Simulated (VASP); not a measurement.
A run of VASP 6.6.1:

The input POSCAR:

```
WS2
1.0
    2.9425132278      0.0000000000      0.0000000000
   -1.4712566139      2.7549094121      0.0000000000
    0.0000000000      0.0000000000     16.9507399585
W S
1 2
Direct
    0.3333333333      0.6666666667      0.0000000000
    0.6666666667      0.3333333333      0.9080224901
    0.6666666667      0.3333333333      0.0919775099
```

File INCAR.step1:

```
  PREC = Accurate
  ENCUT = 550
  ISMEAR = 0
  SIGMA = 0.05
  LREAL = F
  LASPH = T
  NELM = 120
  NBANDS = 20
  GGA = PE
  ALGO = Normal
  EDIFF = 1E-5
  LWAVE = T
  LCHARG = F
  GGA_COMPAT = F
```

Contents of INCAR.step2:

```
  PREC = Accurate
  ENCUT = 550
  EDIFF = 1E-6
  ISMEAR = 0
  SIGMA = 0.05
  LREAL = F
  LASPH = T
  NELM = 120
  ALGO = Normal
  ISIF = 2
  LWAVE = F
  LCHARG = T
  METAGGA = R2SCAN
  LMIXTAU = T
  LELF = T
  LVHAR = T
  NBANDS = 20
  ISTART = 1
  GGA_COMPAT = F
```

KPOINTS

```
Automatic mesh
0
Gamma
  12 12 2
```

Potentials or basis: VASP PAW PBE potentials, release 64 (W_sv, S).

The run is started by

```sh
$ cat potpaw_PBE.64/W_sv/POTCAR potpaw_PBE.64/S/POTCAR > POTCAR
$ cp INCAR.step1 INCAR
$ mpirun -np 1 vasp_std > vasp.out
$ cp INCAR.step2 INCAR
$ mpirun -np 1 vasp_std > vasp.out
```

Hardware: 1 thread of Oxide Virtual Turin-like Processor, on a shared host.

Question: How long does it take, and how much memory?

Answer: Wall time 28 min on 1 thread of Oxide Virtual Turin-like Processor, on a shared host, peak memory 0.42 GiB. Counts: k points 86.
